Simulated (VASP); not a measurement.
Runs of VASP 6.6.1 on Sr. The structure is that of space group Fm-3m (No. 225), or close to it. The cells are those of the table. 

```tsv
task	cell	pressure (GPa)
single point	a = 4.216 Å, angles 60.0°, 1 atom	-1.1
single point	a = 4.177 Å, angles 60.0°, 1 atom	(b)
single point	a = 4.137 Å, angles 60.0°, 1 atom	-0.4
relaxation of cell and atoms	relaxed from a = 4.090 Å, angles 60.0°, 1 atom	0.0
single point	a = 3.970 Å, angles 60.0°, 1 atom	1.6
single point	a = 4.013 Å, angles 60.0°, 1 atom	(a)
```

Alike in all rows: level LDA; potentials or basis VASP PAW LDA potentials, release 64 (Sr_sv); no spin polarisation; k mesh 12 × 12 × 12; cutoff (eV) 500; smearing gaussian 0.1 eV.

**Question.** Fill in the values left out.

**Answer.** (a) 1.0; (b) -0.8.

Wall-clock times: LDA single point (5 runs), 17 to 37 s each; LDA cell relaxation, 39 s. They ran on one MPI rank of Intel Xeon 8481C. Each time covers all that its run computed. The hosts were shared with other jobs.
